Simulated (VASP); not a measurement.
Wanted: the native input for a VASP 6.6.1 run.

```yaml
Task: single point
Functional: r2SCAN
Potentials_or_basis: VASP PAW PBE potentials, release 64 (Si, C)
Cutoff: 660 eV
k_mesh: 2 × 2 × 1, shifted
Occupations: fermi-dirac, width 0.01 eV
Spin: no spin polarisation
Dipole_correction: no
Further_INCAR_settings: ALGO = Normal; EDIFF = 1e-06; NBANDS = 26
```

The system is SiC.

```
Si C
1.0
     3.09396    0.00000    0.00000
    -1.54698    2.67945    0.00000
     0.00000    0.00000   10.12878
Si C
4 4
Direct
  0.66911 0.33147 0.93758
  0.33147 0.66911 0.43758
  0.00195 0.99730 0.68758
  0.99730 0.00195 0.18758
  0.67030 0.32912 0.75012
  0.32912 0.67030 0.25012
  0.00110 0.99965 0.00071
  0.99965 0.00110 0.50071
```

These files were run (other wordings do the same):

POSCAR

```
SiC
1.0
    3.0939615148      0.0000000280      0.0000000000
   -1.5469807816      2.6794492562      0.0000000000
    0.0000000000      0.0000000000     10.1287833600
Si C
4 4
Direct
    0.6691115525      0.3314697998      0.9375833803
    0.3314697998      0.6691115525      0.4375833803
    0.0019455029      0.9972950893      0.6875845531
    0.9972950893      0.0019455029      0.1875845531
    0.6703037521      0.3291236731      0.7501244826
    0.3291236731      0.6703037521      0.2501244826
    0.0011000066      0.9996506237      0.0007065840
    0.9996506237      0.0011000066      0.5007065840
```

INCAR.step1

```
PREC = Accurate
ENCUT = 660
ISMEAR = -1
SIGMA = 0.01
LREAL = False
LASPH = True
NELM = 120
NBANDS = 26
GGA = PE
ALGO = Normal
EDIFF = 1E-5
LWAVE = True
LCHARG = False
GGA_COMPAT = False
```

INCAR.step2

```
PREC = Accurate
ENCUT = 660
EDIFF = 1E-6
ISMEAR = -1
SIGMA = 0.01
LREAL = False
LASPH = True
NELM = 120
ALGO = Normal
ISIF = 2
LWAVE = False
LCHARG = True
METAGGA = R2SCAN
LMIXTAU = True
LELF = True
LVHAR = True
NBANDS = 26
ISTART = 1
GGA_COMPAT = False
```

KPOINTS

```
Automatic mesh
0
Gamma
  2 2 1
  0.25 0.25 0.25
```

Potentials or basis: VASP PAW PBE potentials, release 64 (Si, C).

Command:

```sh
$ cat potpaw_PBE.64/Si/POTCAR potpaw_PBE.64/C/POTCAR > POTCAR
$ cp INCAR.step1 INCAR
$ mpirun -np 1 vasp_std > vasp.out
$ cp INCAR.step2 INCAR
$ mpirun -np 1 vasp_std > vasp.out
```

Results of the run:

```
Pressure               : -5.0 GPa
Largest force          : 0.178 eV/Å
Band gap on the k mesh : 4.65 eV (least direct gap 5.68 eV)
```

Caveat: the k points lie up to 0.59 Å⁻¹ apart; the PAW data sets were made with another functional, which shifts forces and pressure a little; a shifted mesh leaves out Γ, where band edges can lie.

It took 8.6 min on 1 thread of Intel Xeon 8259CL, on a shared host, peak memory 0.24 GiB.
